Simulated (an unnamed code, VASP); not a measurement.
**Two plane-wave programs on Ti**

```
CELL_PARAMETERS angstrom
0.00000 2.04849 1.75535
2.04849 0.00000 1.75535
2.04849 2.04849 0.00000
ATOMIC_POSITIONS crystal
Ti 0.00000 0.00000 0.00000
```

Alike in both runs: task single point; functional LDA; k mesh 22 × 22 × 22; occupations gaussian, width 0.15 eV; no spin polarisation.

|  | VASP | unnamed code |
| --- | --- | --- |
| version | VASP 6.6.1 | unnamed code |
| potentials or method | VASP PAW LDA potentials, release 64 (Ti_sv), cutoff 520 eV | scalar-relativistic, plane waves, PAW |
| valence electrons in the cell | 12 | 12 |

```csv
,VASP,unnamed code,unnamed code less VASP
gap on the k mesh at the Fermi level (eV),none,none,-
pressure (GPa),10.9,11.2,+0.30
"traceless stress, the component that is largest in VASP (GPa)",1.40,1.37,-0.030
```

LDA's correlation is that of Perdew and Zunger in VASP and of Perdew and Wang (1992) in the unnamed code. A gap of «none» marks a metal or a gap that the smearing closes.

Run times:

|  | VASP | unnamed code |
| --- | --- | --- |
| wall time | not given | 3.1 s |
| run on | 1 core | 1 thread |
| processor | Intel Xeon Platinum 8488C (Sapphire Rapids) | AMD EPYC 9R45 (Zen 5) |
| launch command | `mpirun -np 1 vasp_std > vasp.out` | `dft run input.yaml --threads 1 --pin off --max-ram 2048MiB --backend cpu --events-out ev --progress --plain --runs-dir out` |

Each run was timed once on a shared host, so it is rough. A time includes anything else that the run computed. The unnamed code was a development build. These times show the scale of the cost.
